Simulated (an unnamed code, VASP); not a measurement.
## FeO in VASP and in the unnamed code

```
CELL_PARAMETERS angstrom
2.66275 -1.62319 0.00000
2.66275 1.62319 0.00000
-1.36759 0.00000 5.14691
ATOMIC_POSITIONS crystal
Fe 0.50000 0.50000 0.50000
Fe 0.00000 0.00000 0.00000
O 0.75000 0.75000 0.25000
O 0.25000 0.25000 0.75000
```

Alike in both runs: task single point; functional r2SCAN; k mesh 8 × 8 × 5; collinear spin; Hubbard terms Fe d U = 2.0 eV.

```csv
,VASP,unnamed code
version,VASP 6.6.1,unnamed code
potentials or method,"VASP PAW PBE potentials, release 64 (Fe, O), cutoff 520 eV","plane waves, PAW"
occupations,"methfessel-paxton of order 1, width 0.1 eV",cold
valence electrons in the cell,28,44
```

VASP gave:

- net moment per atom (μB): 0.00
- size of the moment on the site where the two differ most (μB): 3.67

Estimate the unnamed code's values.

net moment per atom (μB): 0.00; size of the moment on the site where the two differ most (μB): 3.43.

VASP's potentials were made for PBE, not for r2SCAN. Site moments also hang on the region over which each program counts them. The programs project onto different local orbitals, so the same U acts differently, and such runs can settle in different states. VASP's potentials hold 28 valence electrons a cell and the unnamed code's 44, so a difference there can come from the potentials and not from the codes. The unnamed code's warnings: stability check not made.
